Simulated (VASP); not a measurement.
Runs of VASP 6.6.1 on BaS. It takes space group Pm-3m (No. 221, cubic). Conventional cell: a = 3.834 Å, b = 3.834 Å, c = 3.834 Å, α = 90.00°, β = 90.00°, γ = 90.00°. Ba (site symmetry m-3m) has 8 S at 3.32 Å and 6 Ba at 3.83 Å within 4.4 Å. S (site symmetry m-3m) has 8 Ba at 3.32 Å and 6 S at 3.83 Å within 4.4 Å. 

| level | potentials or basis | k mesh | cutoff (eV) | grid for exact exchange (PRECFOCK) | share of exact exchange | screening parameter | gap on the mesh (eV) | pressure (GPa) |
| --- | --- | --- | --- | --- | --- | --- | --- | --- |
| LDA | VASP PAW LDA potentials, release 64 (Ba_sv, S) | 2 × 2 × 2 | 500 | - | - | - | (b) | 0.3 |
| r2SCAN | VASP PAW PBE potentials, release 64 (Ba_sv, S) | 4 × 4 × 4 | 550 | - | - | - | (a) | 1.0 |
| PBE | VASP PAW PBE potentials, release 64 (Ba_sv, S) | 8 × 8 × 8 | 500 | - | - | - | 1.44 | 1.2 |
| PBE | VASP PAW PBE potentials, release 64 (Ba_sv, S) | 2 × 2 × 2 | 500 | - | - | - | 1.15 | 4.3 |
| HSE06 | VASP PAW PBE potentials, release 64 (Ba_sv, S) | 4 × 4 × 4 | 400 | Normal | 0.25 | 0.2079 1/Å | 2.34 | 0.5 |

Alike in all rows: task single point; no spin polarisation; cell as given; smearing gaussian 0.01 eV.

Problem. Fill in the values left out.

Solution. (a) 1.80; (b) 0.91.

Caveats: some runs use coarse meshes; the structure was generated, so it needn't be the stable form of BaS; spin-orbit coupling is left out, which moves the levels of the heavy elements; the PAW data sets were made with another functional, which shifts forces and pressure a little (at least some runs).

A k mesh can miss the band edges, and the runs leave out spin-orbit coupling on Ba.

Wall time of the runs with 2 atoms in the input: LDA single point, 2.6 s; PBE single point (2 runs), 3.3 to 15 s each; r2SCAN single point, 31 s; HSE06 single point, 3.4 min. They ran on one MPI rank of AMD EPYC 7R13 (Zen 3). Launch command: `mpirun -np 1 vasp_std > vasp.out`. This isn't a like-for-like benchmark. The hosts were shared, so the times are rough.
